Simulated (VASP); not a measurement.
Set up this calculation in VASP 6.6.1, as the native input.

- Task: single point
- Functional: PBE
- Dispersion: D3(BJ)
- Potentials or basis: VASP PAW PBE potentials, release 64 (Cd, Te, H)
- Cutoff: 400 eV
- k mesh: 6 × 6 × 1
- Occupations: gaussian, width 0.05 eV
- Spin: no spin polarisation
- Dipole correction: yes
- Further INCAR settings: ALGO = Normal; EDIFF = 1e-06; NBANDS = 18; NELMDL = -8

The structure of CdTeH2 lies in POSCAR:

```
CdTeH2
1.0
    4.6795477151      0.0000000000      0.0000000000
   -2.3397738575      4.0526071995      0.0000000000
    0.0000000000      0.0000000000     18.5299487853
Cd Te H
1 1 2
Direct
    0.3333333333      0.6666666667      0.2444663414
    0.6666666667      0.3333333333      0.2158667596
   -0.0922245808      0.0922245808      0.3378287149
    0.0922245808     -0.0922245808      0.3378287149
```

These files were run (other wordings do the same):

INCAR

```
ALGO     = Normal         # electronic algorithm
DIPOL    = 0.5 0.5 0.284
EDIFF    = 1E-6           # SCF threshold, eV
ENCUT    = 400            # plane-wave cutoff, eV
GGA      = PE             # functional
GGA_COMPAT= F            
IDIPOL   = 3            
ISIF     = 2              # what is computed and relaxed
ISMEAR   = 0              # smearing method
IVDW     = 12             # dispersion correction
LASPH    = T              # aspherical terms in the spheres
LCHARG   = T              # write CHGCAR
LDIPOL   = T            
LELF     = T              # ELF
LREAL    = F              # projectors in reciprocal space
LVACPOTAV= T            
LVHAR    = T            
LWAVE    = F              # write WAVECAR
NBANDS   = 18             # bands
NELM     = 120            # most SCF steps
NELMDL   = -8           
PREC     = Accurate       # precision mode
SIGMA    = 0.05           # smearing width, eV
```

KPOINTS

```
k-points
0
Gamma
  6 6 1
```

Potentials or basis: VASP PAW PBE potentials, release 64 (Cd, Te, H).

Run with:

```sh
$ cat potpaw_PBE.64/Cd/POTCAR potpaw_PBE.64/Te/POTCAR potpaw_PBE.64/H/POTCAR > POTCAR
$ mpirun -np 1 vasp_std > vasp.out
```

Results of the run:

The largest force is 3.286 eV/Å, the band gap on the k mesh is 1.53 eV and the dispersion energy per atom is -0.118 eV.

Caveat: spin-orbit coupling is left out, which moves the levels of the heavy elements.

Run time: 2.4 min on 1 thread of AMD EPYC (Zen 3), with other jobs on the host, peak memory 0.35 GiB.
